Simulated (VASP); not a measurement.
ZnSe:

```xyz
2
Lattice="0.0000 2.6588 2.6588 2.6588 0.0000 2.6588 2.6588 2.6588 0.0000" Properties=species:S:1:pos:R:3 pbc="T T T"
Zn    0.0000    0.0000    0.0000
Se    2.6588    2.6588    2.6588
```

Base run:

```yaml
Program: VASP 6.6.1
Functional: r2SCAN
Potentials_or_basis: VASP PAW PBE potentials, release 64 (Zn, Se)
Cutoff: 550 eV
k_mesh: 8 × 8 × 8
Occupations: fermi-dirac, width 0.02 eV
Spin: no spin polarisation
```

Its results: band gap on the k mesh zero (bands 9 and 10 overlap by 0.65 eV); pressure 0.1 GPa.

Question: The run is repeated on the same cell with these changes: functional from r2SCAN to PBE; cutoff from 550 eV to 500 eV. What comes out?

Answer: Band gap on the k mesh zero (bands 9 and 10 overlap by 1.05 eV); pressure 2.3 GPa.

Caveats: the structure was generated, so it needn't be the stable form of ZnSe; semilocal functionals underestimate gaps, and a narrow one can read as zero (at least some runs); the PAW data sets were made with another functional, which shifts forces and pressure a little (at least some runs).

Wall times with 2 atoms in the input: PBE single point, 13 s; r2SCAN single point, 88 s. They ran on one MPI rank of AMD EPYC 7R43 (Zen 3). Launch command: `mpirun -np 1 vasp_std > vasp.out`. The times give a sense of scale, and aren't a controlled comparison. The hosts were shared, so the times are rough.
